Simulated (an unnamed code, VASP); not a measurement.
## GaSb2 in VASP and in the unnamed code

```xyz
6
Lattice="3.3963 0.0000 0.0000 -1.6982 2.9413 0.0000 0.0000 0.0000 23.9862" Properties=species:S:1:pos:R:3 pbc="T T T"
Ga    0.0000    0.0000    0.0000
Ga    0.0000    0.0000   11.9931
Sb    0.0000    1.9609   21.8157
Sb    0.0000    1.9609   14.1637
Sb    1.6982    0.9804    2.1706
Sb    1.6982    0.9804    9.8226
```

Change from the starting cell: species swapped into the VS2 type (P6_3/mmc, No. 194).

Alike in both runs: functional PBE; k mesh 6 × 6 × 1; occupations gaussian, width 0.1 eV; no spin polarisation.

The unnamed code relaxed the structure, and its values are those at the end. VASP's run is a single point on that final structure, the one shown.

|  | VASP | unnamed code |
| --- | --- | --- |
| version | VASP 6.6.1 | unnamed code |
| potentials or method | VASP PAW PBE potentials, release 64 (Ga_d, Sb) | scalar-relativistic, plane waves, PAW |
| plane-wave cutoff (eV) | 520 | 420 |
| valence electrons in the cell | 46 | 86 |

|  | VASP | unnamed code | unnamed code less VASP |
| --- | --- | --- | --- |
| gap on the k mesh at the Fermi level (eV) | none | none | - |
| rms of the force components (eV/Å) | 0.004 | 0.004 | -0.0003 |

A gap of «none» marks a metal or a gap that the smearing closes. VASP's potentials hold 46 valence electrons a cell and the unnamed code's 86, so a difference there can come from the potentials and not from the codes.

Neither program's run includes spin-orbit coupling.

Run times:

|  | VASP | unnamed code |
| --- | --- | --- |
| wall time | not given | 18 s |
| run on | 1 core | 1 thread |
| processor | AMD EPYC 9R45 (Zen 5) | AMD EPYC 9R45 (Zen 5) |
| launch command | `mpirun -np 1 vasp_std > vasp.out` | `dft run input.yaml --threads 1 --pin off --max-ram 2560MiB --backend cpu --events-out ev --progress --plain --runs-dir out` |

Each time is that of a single run on a shared host, so it is rough. The unnamed code's time covers its whole relaxation, of 8 steps. The unnamed code was a development build.
